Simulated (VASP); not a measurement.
Runs of VASP 6.6.1 on Y. The structure is that of space group Fm-3m (No. 225), or close to it. The cells are those of the table. This isn't the form of Y at room conditions, which is hcp.

```csv
level,cell,smearing,gap on the mesh (eV),pressure (GPa)
PBE+D4,"a = 3.680 Å, angles 60.0°, 1 atom",methfessel-paxton 0.2 eV,none,(a)
RPBE,"a = 3.609 Å, angles 60.0°, 1 atom",gaussian 0.05 eV,none,0.6
PBE+D4,"a = 3.560 Å, angles 60.0°, 1 atom",methfessel-paxton 0.2 eV,none,-0.6
PBE+D4,"a = 3.585 Å, angles 60.0°, 1 atom",methfessel-paxton 0.2 eV,none,(b)
PBE+D4,"a = 3.657 Å, angles 60.0°, 1 atom",methfessel-paxton 0.2 eV,none,-3.4
```

Alike in all rows: task single point; potentials or basis VASP PAW PBE potentials, release 64 (Y_sv); no spin polarisation; k mesh 9 × 9 × 9; cutoff (eV) 500.

Problem. Fill in the values left out.

Solution. (a) -4.0; (b) -1.4.

Caveats: the cell stands under tension (at least some runs); the PAW data sets were made with another functional, which shifts forces and pressure a little (at least some runs).

A k mesh can miss the band edges, and the runs leave out spin-orbit coupling on Y.

A gap of «none» marks levels without a gap at the run's occupations.

Wall-clock times: RPBE single point, 7.9 s; PBE+D4 single point (4 runs), 8.2 to 8.9 s each. They ran on one MPI rank of AMD EPYC 9R45 (Zen 5). Launch command: `mpirun -np 1 vasp_std > vasp.out`. The times give a sense of scale, and aren't a controlled comparison. The hosts were shared with other jobs, which can slow a run.
